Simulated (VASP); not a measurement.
# HoHgF4 (Cmmm) in VASP: further runs

Runs on HoHgF4. Level: PBE. Tasks: relaxation of cell and atoms, single point.

Everything below comes from runs of VASP 6.6.1. Logs are shortened: lines on timing, memory, paths and dates and some standing lists are left out, and cuts for length are marked.

### 1 The cell of the first run

Symmetry: Cmmm, No. 65, orthorhombic system. The conventional cell has a = 8.096 Å, b = 8.542 Å, c = 3.478 Å, α = 90.00°, β = 90.00°, γ = 90.00°. Within 2.8 Å of Ho (site symmetry mmm) lie 6 F at 2.14 to 2.20 Å. Within 3.5 Å of Hg (site symmetry mmm) lie 6 F at 2.58 to 2.93 Å and 2 Hg at 3.48 Å. F (site symmetry 2mm) has 1 Ho at 2.14 Å and 2 Hg at 2.58 Å within 2.8 Å. Within 3.1 Å of F (site symmetry m2m) lie 2 Ho at 2.20 Å and 5 F at 2.69 to 3.07 Å and 1 Hg at 2.93 Å.

The cell was generated, and may not be a known phase.

### 2 Relaxation of cell and atoms, PBE

Contents of INCAR:

```
SYSTEM = HoHgF4
PREC = Accurate ; ENCUT = 600
EDIFF = 1E-7 ; ISMEAR = 0
SIGMA = 0.1 ; LREAL = .FALSE.
LASPH = .TRUE. ; NELM = 200
ALGO = Normal ; ISIF = 3
LWAVE = .FALSE. ; LCHARG = .FALSE.
GGA = PE ; IBRION = 2
NSW = 100 ; EDIFFG = -0.01
GGA_COMPAT = .FALSE. ; NELMIN = 4
LMAXMIX = 6
```

Contents of KPOINTS:

```
regular mesh
0
G
  6 6 12
  0 0 0
```

Contents of POSCAR:

```
HoHgF4
1.0
    4.0481593941     -4.2710930559      0.0000000000
    4.0481593941      4.2710930559      0.0000000000
    0.0000000000      0.0000000000      3.4776490139
Ho Hg F
1 1 4
Direct
    0.0000000000      0.0000000000      0.0000000000
    0.5000000000      0.5000000000      0.5000000000
    0.7357676417      0.7357676417      0.0000000000
    0.8425341703      0.1574658297      0.5000000000
    0.1574658297      0.8425341703      0.5000000000
    0.2642323583      0.2642323583      0.0000000000
```

Potentials or basis: VASP PAW PBE potentials, release 64 (Ho_3, Hg, F), 4f in core.

The run is started by

```
$ cat potpaw_PBE.64/Ho_3/POTCAR potpaw_PBE.64/Hg/POTCAR potpaw_PBE.64/F/POTCAR > POTCAR
$ mpirun -np 1 vasp_std > vasp.out
```

OUTCAR:

```text
SYSTEM = HoHgF4
   PREC = Accurate
   ENCUT = 600
   EDIFF = 1E-7
   ISMEAR = 0
   LREAL = .FALSE.
   LASPH = .TRUE.
   NELM = 200
   ISIF = 3
   GGA = PE
   IBRION = 2
   NSW = 100
   EDIFFG = -0.01
   NELMIN = 4

 ion  position               nearest neighbor table
   1  0.000  0.000  0.000-   3 2.14   6 2.14   5 2.20   4 2.20   4 2.20   5 2.20
   2  0.500  0.500  0.500-   3 2.58   6 2.58   3 2.58   6 2.58
   3  0.736  0.736  0.000-   1 2.14   2 2.58   2 2.58
   4  0.843  0.157  0.500-   1 2.20   1 2.20
   5  0.157  0.843  0.500-   1 2.20   1 2.20
   6  0.264  0.264  0.000-   1 2.14   2 2.58   2 2.58

  LATTYP: Found a base centered orthorhombic cell.
 ALAT       =     8.0963187882
 B/A-ratio  =     1.0550703765
 C/A-ratio  =     0.4295345953

  Lattice vectors:

 A1 = (   4.0481593941,  -4.2710930559,   0.0000000000)
 A2 = (   4.0481593941,   4.2710930559,   0.0000000000)
 A3 = (   0.0000000000,   0.0000000000,   3.4776490139)

Analysis of symmetry for initial positions (statically):
=====================================================================
 Subroutine PRICEL returns:
 Original cell was already a primitive cell.

 Routine SETGRP: Setting up the symmetry group for a
 base centered orthorhombic supercell.

 Subroutine GETGRP returns: Found  8 space group operations
 (whereof  8 operations were pure point group operations)
 out of a pool of  8 trial point group operations.

The static configuration has the point symmetry D_2h.

Analysis of symmetry for dynamics (positions and initial velocities):
=====================================================================
 Subroutine PRICEL returns:
 Original cell was already a primitive cell.

 Routine SETGRP: Setting up the symmetry group for a
 base centered orthorhombic supercell.

 Subroutine GETGRP returns: Found  8 space group operations
 (whereof  8 operations were pure point group operations)
 out of a pool of  8 trial point group operations.

The dynamic configuration has the point symmetry D_2h.

 Subroutine INISYM returns: Found  8 space group operations
 (whereof  8 operations are pure point group operations),
 and found     1 'primitive' translations

----------------------------------------------------------------------------------------

[... 99 lines left out ...]
   NELM   =    200;   NELMIN=  4; NELMDL= -5     # of ELM steps
   EDIFF  = 0.1E-06   stopping-criterion for ELM
   LREAL  =      F    real-space projection
   EDIFFG = -.1E-01   stopping-criterion for IOM
   NSW    =    100    number of steps for IOM
   IBRION =      2    ionic relax: 0-MD 1-quasi-New 2-CG
   NFREE  =      1    steps in history (QN), initial steepest desc. (CG)
   ISIF   =      3    stress and relaxation
   ISYM   =      2    0-nonsym 1-usesym 2-fastsym
   POTIM  = 0.5000    time-step for ionic-motion
   TEBEG  =    0.0;   TEEND  =   0.0 temperature during run
   PSTRESS=    0.0 pullay stress
   NELECT =      49.0000    total number of electrons
   NUPDOWN=      -1.0000    fix difference up-down
   EMIN   =  10.00;   EMAX   =-10.00  energy-range for DOS
   EFERMI =   0.00;   METHOD = LEGACY
   ISMEAR =     0;   SIGMA  =   0.10  broadening in eV -4-tet -1-fermi 0-gaus
   EFERMI_NEDOS =   21; number of points for ismear=-14 and -15
   IALGO  =     38    algorithm
   IMIX   =      4    mixing-type and parameters
     AMIX     =   0.40;   BMIX     =  1.00
     AMIX_MAG =   1.60;   BMIX_MAG =  1.00
  volume/ion in A,a.u.               =      20.04       135.26
  Fermi-wavevector in a.u.,A,eV,Ry     =   1.213676  2.293515 20.041507  1.473009
  Thomas-Fermi vector in A             =   2.349120
   LORBIT       =      0    0 simple, 1 ext, 2 COOP (PROOUT), +10 PAW based schemes
   GGA     = PE    functional components
   LHFCALC =     F    Hartree Fock is set to
   AEXX    =    0.0000 exact exchange contribution
   IVDW    =     0    specifies the selected vdW correction
   LEPSILON=     F    determine dielectric tensor
   LRPA    =     F    only Hartree local field effects (RPA)
 conjugate gradient relaxation of ions
 non-spin polarized calculation
 Gauss-broadening in eV      SIGMA  =   0.10
  energy-cutoff  :      600.00
  volume of cell :      120.26
 maximum number of plane-waves:      4040
   NGX = 23   NGY = 23   NGZ = 13

--------------------------------------- Ionic step        1  -------------------------------------------

 number of electron      48.9999991 magnetization

 Free energy of the ion-electron system (eV)
  ---------------------------------------------------
  ext. energy  EPLUGINS =         0.00000000
  ---------------------------------------------------
  free energy    TOTEN  =       -29.53005803 eV

  energy without entropy =      -29.52408267  energy(sigma->0) =      -29.52707035

------------------------ aborting loop because EDIFF is reached ----------------------------------------

  FORCE on cell =-STRESS in cart. coord.  units (eV):
  Direction    XX          YY          ZZ          XY          YZ          ZX
  --------------------------------------------------------------------------------------
  -------------------------------------------------------------------------------------
  Total        0.6918405      0.4147266      0.6824217      0.0000000      0.0000000      0.0000000
  in kB        9.2173103      5.5253543      9.0918246      0.0000000      0.0000000      0.0000000
  external PRESSURE =       7.9448297 kB  Pullay stress =       0.0000000 kB
[... 187 lines left out ...]
--------------------------------------- Ionic step        6  -------------------------------------------

 number of electron      49.0000003 magnetization

 Free energy of the ion-electron system (eV)
  ---------------------------------------------------
  ext. energy  EPLUGINS =         0.00000000
  ---------------------------------------------------
  free energy    TOTEN  =       -29.53418780 eV

  energy without entropy =      -29.52811737  energy(sigma->0) =      -29.53115259

 E-fermi :  -0.5724     XC(G=0):  -8.2489

 val. band max:       -0.5959273845   @ k =   0.5000   0.3333   0.2500
 cond. band min:      -0.5689542091   @ k =   0.1667   0.1667   0.2500
 fundamental gap:      0.0269731755
 Fermi energy:        -0.5724251237

 k-point     1 :       0.0000    0.0000    0.0000
  band No.  band energies     occupation
      1     -25.0681      2.00000
      2     -24.6460      2.00000
      3     -23.7932      2.00000
      4     -23.4593      2.00000
      5     -22.8985      2.00000
      6     -21.9102      2.00000
[... 757 lines left out ...]
     28       4.6044      0.00000
     29       5.2621      0.00000

 [... further k-points ...]
[... 5 lines left out ...]
  --------------------------------------------------------------------------------------
  -------------------------------------------------------------------------------------
  Total       -0.0187424     -0.0045936     -0.0041141     -0.0000000      0.0000000      0.0000000
  in kB       -0.2474025     -0.0606361     -0.0543065     -0.0000000      0.0000000      0.0000000
  external PRESSURE =      -0.1207817 kB  Pullay stress =       0.0000000 kB
[... 21 lines left out ...]
  FREE ENERGIE OF THE ION-ELECTRON SYSTEM (eV)
  ---------------------------------------------------
  free  energy   TOTEN  =       -29.5341877961 eV

  energy  without entropy=      -29.5281173740  energy(sigma->0) =      -29.53115259

 reached required accuracy - stopping structural energy minimisation
```

OSZICAR:

```text
N       E                     dE             d eps       ncg     rms          rms(c)
DAV:   1     0.730486260330E+03    0.73049E+03   -0.24137E+04  5422   0.179E+03
DAV:   2     0.494808909467E+02   -0.68101E+03   -0.66010E+03  9062   0.582E+02
DAV:   3    -0.316831754393E+02   -0.81164E+02   -0.80143E+02  8461   0.203E+02
[... 52 lines left out ...]
DAV:   1    -0.295342121818E+02   -0.38750E-04   -0.50299E-03  6042   0.542E-01    0.534E-02
DAV:   2    -0.295341921953E+02    0.19987E-04   -0.26744E-04  6332   0.140E-01    0.196E-02
DAV:   3    -0.295341890273E+02    0.31681E-05   -0.15833E-05  7508   0.354E-02    0.119E-02
DAV:   4    -0.295341878373E+02    0.11900E-05   -0.42003E-06  8489   0.239E-02    0.693E-03
DAV:   5    -0.295341877961E+02    0.41146E-07   -0.83511E-07  6171   0.831E-03
   6 F= -.29534188E+02 E0= -.29531153E+02  d E =-.143714E-04
```

CONTCAR:

```text
HoHgF4
   1.00000000000000
     4.0590988628402442   -4.2817159849085504    0.0000000000000000
     4.0590988628402442    4.2817159849085504    0.0000000000000000
     0.0000000000000000    0.0000000000000000    3.4918372597566765
  Ho              Hg              F
     1     1     4
Direct
     0.0000000000000000    1.0000000000000000    1.0000000000000000
     0.5000000000000000    0.5000000000000000    0.5000000000000000
     0.7352197483419196    0.7352197483419196    1.0000000000000000
     0.8419703538152318    0.1580296461847683    0.5000000000000000
     0.1580296461847683    0.8419703538152318    0.5000000000000000
     0.2647802516580803    0.2647802516580803    0.0000000000000000

  0.00000000E+00  0.00000000E+00  0.00000000E+00
  0.00000000E+00  0.00000000E+00  0.00000000E+00
  0.00000000E+00  0.00000000E+00  0.00000000E+00
  0.00000000E+00  0.00000000E+00  0.00000000E+00
  0.00000000E+00  0.00000000E+00  0.00000000E+00
  0.00000000E+00  0.00000000E+00  0.00000000E+00
```

It took 16 min on 1 thread of AMD EPYC 9R14 (Zen 4), shared host; peak memory 0.48 GiB.

Results:

```
Free energy                           : -29.5342 eV
Relaxed volume                        : 20.23 Å³/atom
Relaxed cell                          : a = 5.900 Å, b = 5.900 Å, c = 3.492 Å, α = 90.00°, β = 90.00°, γ = 93.06°
Space group after relaxing (to 0.1 Å) : Cmmm (No. 65)
Energy gained by relaxing             : 0.7 meV/atom
Ionic steps                           : 6
Pressure after relaxing               : 0.0 GPa
Largest force after relaxing          : 0.010 eV/Å
Band gap on the k mesh                : zero (an odd number of electrons rules out a gap without spin polarisation)
```

Forces on the atoms (eV/Å):
```
Ho   0.000  0.000  0.000
Hg   0.000  0.000  0.000
F   -0.010  0.000  0.000
F    0.000 -0.003  0.000
F    0.000  0.003  0.000
F    0.010  0.000  0.000
```

The path:
```csv
step,energy change (eV),largest force (eV/Å),pressure (GPa),volume (Å³)
1,0.0000,0.1407,0.79,120.26
2,-0.0029,0.0682,-0.40,122.00
3,-0.0041,0.0089,0.00,121.39
4,-0.0041,0.0110,-0.03,121.41
5,-0.0041,0.0111,-0.02,121.41
6,-0.0041,0.0096,-0.01,121.38
```

Final structure:
```
CELL_PARAMETERS angstrom
4.05910 -4.28172 0.00000
4.05910 4.28172 0.00000
0.00000 0.00000 3.49184
ATOMIC_POSITIONS crystal
Ho 0.00000 0.00000 0.00000
Hg 0.50000 0.50000 0.50000
F 0.73522 0.73522 0.00000
F 0.84197 0.15803 0.50000
F 0.15803 0.84197 0.50000
F 0.26478 0.26478 0.00000
```

Levels at points of the mesh, in eV from the Fermi level:
| k point | band 21 | band 22 | band 23 | band 24 | band 25 | band 26 | band 27 | band 28 | band 29 |
| --- | --- | --- | --- | --- | --- | --- | --- | --- | --- |
| (0.00, 0.00, 0.00) | -3.46 | -3.43 | -3.21 | -2.95 | -1.03 | 4.24 | 5.18 | 5.72 | 6.08 |
| (0.50, 0.00, 0.00) | -3.46 | -3.35 | -3.31 | -2.80 | -0.34 | 3.68 | 4.74 | 5.53 | 6.13 |
| (0.50, 0.50, 0.00) | -3.55 | -3.47 | -3.18 | -2.95 | -0.78 | 4.50 | 4.55 | 5.11 | 5.87 |
| (0.00, 0.00, 0.50) | -3.70 | -3.65 | -3.22 | -2.70 | 0.94 | 3.98 | 5.17 | 5.31 | 5.91 |
| (0.50, 0.00, 0.50) | -3.52 | -3.47 | -3.47 | -3.37 | 0.86 | 4.71 | 5.17 | 5.34 | 5.41 |
| (0.50, 0.50, 0.50) | -3.55 | -3.52 | -3.30 | -2.70 | 0.92 | 4.48 | 5.23 | 5.29 | 5.84 |

Caveat: spin-orbit coupling is left out, which moves the levels of the heavy elements; the 4f electrons are frozen in the core, so they carry no moment and show no levels; an odd number of electrons without spin polarisation forces a metal; a magnetic or distorted state may lie lower; the run has no spin polarisation.

### 3 Single point, PBE

Contents of INCAR:

```
PREC     = Accurate       # precision mode
ENCUT    = 600            # plane-wave cutoff, eV
EDIFF    = 1E-6           # SCF threshold, eV
ISMEAR   = 0              # smearing method
SIGMA    = 0.1            # smearing width, eV
LREAL    = F              # projectors in reciprocal space
LASPH    = T              # aspherical terms in the spheres
NELM     = 200            # most SCF steps
ALGO     = Normal         # electronic algorithm
ISIF     = 2              # what is computed and relaxed
LWAVE    = F              # write WAVECAR
LCHARG   = F              # write CHGCAR
GGA      = PE             # functional
NBANDS   = 34             # bands
GGA_COMPAT= F            
LMAXMIX  = 6              # l up to which the mixer works
```

Contents of KPOINTS:

```
regular mesh
0
Gamma
  4 4 6
```

POSCAR is that of step 2.

Potentials or basis: VASP PAW PBE potentials, release 64 (Ho_3, Hg, F), 4f in core.

The run is started by

```
$ cat potpaw_PBE.64/Ho_3/POTCAR potpaw_PBE.64/Hg/POTCAR potpaw_PBE.64/F/POTCAR > POTCAR
$ mpirun -np 1 vasp_std > vasp.out
```

Run time: 57 s. Hardware: 1 thread of Intel Xeon 6975P-C (Granite Rapids), shared host; peak memory 0.32 GiB.

Results (log left out):

- Free energy: -29.5453 eV
- Pressure: 0.8 GPa
- Largest force: 0.144 eV/Å
- Band gap on the k mesh: zero (an odd number of electrons rules out a gap without spin polarisation)

Forces on the atoms (eV/Å):
```
Ho   0.000  0.000  0.000
Hg   0.000  0.000  0.000
F   -0.144  0.000  0.000
F    0.000  0.143  0.000
F    0.000 -0.143  0.000
F    0.144  0.000  0.000
```

Stress tensor (GPa, compression positive):
```
0.96 0.00 0.00
0.00 0.56 0.00
0.00 0.00 0.84
```

Levels at points of the mesh, in eV from the Fermi level:
```
           k point  band 21  band 22  band 23  band 24  band 25  band 26  band 27  band 28
(0.00, 0.00, 0.00)    -3.57    -3.54    -3.31    -3.05    -1.12     4.20     5.08     5.72
(0.50, 0.00, 0.00)    -3.55    -3.45    -3.41    -2.90    -0.43     3.61     4.72     5.48
(0.50, 0.50, 0.00)    -3.66    -3.57    -3.28    -3.06    -0.87     4.40     4.53     5.04
(0.00, 0.00, 0.50)    -3.81    -3.77    -3.33    -2.78     0.87     3.89     5.15     5.30
(0.50, 0.00, 0.50)    -3.61    -3.58    -3.57    -3.48     0.79     4.61     5.15     5.34
(0.50, 0.50, 0.50)    -3.65    -3.63    -3.41    -2.77     0.85     4.39     5.21     5.28
```

Caveat: spin-orbit coupling is left out, which moves the levels of the heavy elements; the 4f electrons are frozen in the core, so they carry no moment and show no levels; an odd number of electrons without spin polarisation forces a metal; a magnetic or distorted state may lie lower; the run has no spin polarisation. With open d or f shells a metallic result of PBE can be an artefact of self-interaction; +U or a hybrid may open a gap.

### 4 Single point, PBE

This run uses another cell than the first one, of 15.18 Å³/atom.

Contents of INCAR:

```
  ALGO = Normal
  EDIFF = 1E-6
  ENCUT = 600
  GGA = PE
  GGA_COMPAT = False
  ISIF = 2
  ISMEAR = 0
  LASPH = True
  LCHARG = True
  LELF = True
  LMAXMIX = 6
  LREAL = False
  LVHAR = True
  LWAVE = False
  NBANDS = 34
  NELM = 200
  PREC = Accurate
  SIGMA = 0.1
```

Contents of KPOINTS:

```
k-points
0
Gamma
  4 4 6
```

Contents of POSCAR:

```
HoHgF4
1.0
    3.6319158100     -3.6945809200      0.0000000000
    3.6319158100      3.6945809200      0.0000000000
    0.0000000000      0.0000000000      3.3949121800
Ho Hg F
1 1 4
Direct
    0.0000000000      0.0000000000      0.0000000000
    0.5000000000      0.5000000000      0.5000000000
    0.6918020200      0.6918020200      0.0000000000
    0.7984370000      0.2015630000      0.5000000000
    0.2015630000      0.7984370000      0.5000000000
    0.3081979800      0.3081979800      0.0000000000
```

The run is started by

```
$ cat potpaw_PBE.64/Ho_3/POTCAR potpaw_PBE.64/Hg/POTCAR potpaw_PBE.64/F/POTCAR > POTCAR
$ mpirun -np 1 vasp_std > vasp.out
```

Run time: 46 s. Hardware: 1 thread of Intel Xeon 6975P-C (Granite Rapids), shared host; peak memory 0.27 GiB.

It converged, with:

| Property | Result |
| --- | --- |
| Free energy | -26.4478 eV |
| Pressure | 20.1 GPa |
| Largest force | 3.924 eV/Å |
| Band gap on the k mesh | zero (an odd number of electrons rules out a gap without spin polarisation) |

Forces in eV/Å, atoms in the order of the input:
```
Ho   0.000  0.000  0.000
Hg   0.000  0.000  0.000
F    3.924  0.000  0.000
F    0.000 -3.517  0.000
F    0.000  3.517  0.000
F   -3.924  0.000  0.000
```

Stress tensor (GPa, compression positive):
```
13.33  0.00  0.00
 0.00 20.38  0.00
 0.00  0.00 26.70
```

Levels at points of the mesh, in eV from the Fermi level:
| k point | band 21 | band 22 | band 23 | band 24 | band 25 | band 26 | band 27 | band 28 |
| --- | --- | --- | --- | --- | --- | --- | --- | --- |
| (0.00, 0.00, 0.00) | -6.76 | -6.07 | -5.05 | -3.93 | -2.12 | 0.10 | 1.77 | 2.49 |
| (0.50, 0.00, 0.00) | -6.55 | -5.87 | -4.40 | -3.82 | -0.48 | 0.13 | 1.05 | 1.86 |
| (0.50, 0.50, 0.00) | -6.75 | -5.73 | -5.12 | -3.93 | -0.78 | 0.35 | 2.00 | 2.45 |
| (0.00, 0.00, 0.50) | -6.51 | -5.67 | -4.56 | -4.53 | 0.78 | 1.29 | 1.47 | 1.73 |
| (0.50, 0.00, 0.50) | -6.67 | -5.88 | -4.96 | -4.58 | 0.64 | 1.33 | 1.57 | 2.40 |
| (0.50, 0.50, 0.50) | -6.63 | -5.83 | -4.55 | -4.41 | 0.80 | 1.50 | 1.70 | 2.45 |

Caveat: the stress differs along the axes, from 13 to 27 GPa; spin-orbit coupling is left out, which moves the levels of the heavy elements; the 4f electrons are frozen in the core, so they carry no moment and show no levels; an odd number of electrons without spin polarisation forces a metal; a magnetic or distorted state may lie lower; the run has no spin polarisation. Spin polarisation is off, so any magnetic state and its effect on volume and gap are missing.

### 5 Summary

| task | cell | k mesh | gap on the mesh (eV) | pressure (GPa) | largest force (eV/Å) |
| --- | --- | --- | --- | --- | --- |
| relaxation of cell and atoms | relaxed from a = 5.885, b = 5.885, c = 3.478 Å, angles 90.0, 90.0, 93.1°, 6 atoms, atomic positions A | 6 × 6 × 12 | none | 0.0 | 0.01 |
| single point | a = 5.885, b = 5.885, c = 3.478 Å, angles 90.0, 90.0, 93.1°, 6 atoms, atomic positions A | 4 × 4 × 6 | none | 0.8 | 0.14 |
| single point | a = 5.181, b = 5.181, c = 3.395 Å, angles 90.0, 90.0, 91.0°, 6 atoms, atomic positions B | 4 × 4 × 6 | none | 20.1 | 3.92 |

Alike in all rows: level PBE; potentials or basis VASP PAW PBE potentials, release 64 (Ho_3, Hg, F), 4f in core; no spin polarisation; cutoff (eV) 600; smearing gaussian 0.1 eV.

Caveats: spin-orbit coupling is left out, which moves the levels of the heavy elements; the 4f electrons are frozen in the core, so they carry no moment and show no levels; an odd number of electrons without spin polarisation forces a metal; a magnetic or distorted state may lie lower; the run has no spin polarisation; the stress differs along the axes, from 13 to 27 GPa (at least some runs).

Total energies depend on the potentials used, so only differences within one code and one set of settings carry meaning.

The gap in the log of VASP goes by the Fermi energy; the results here count the filled bands.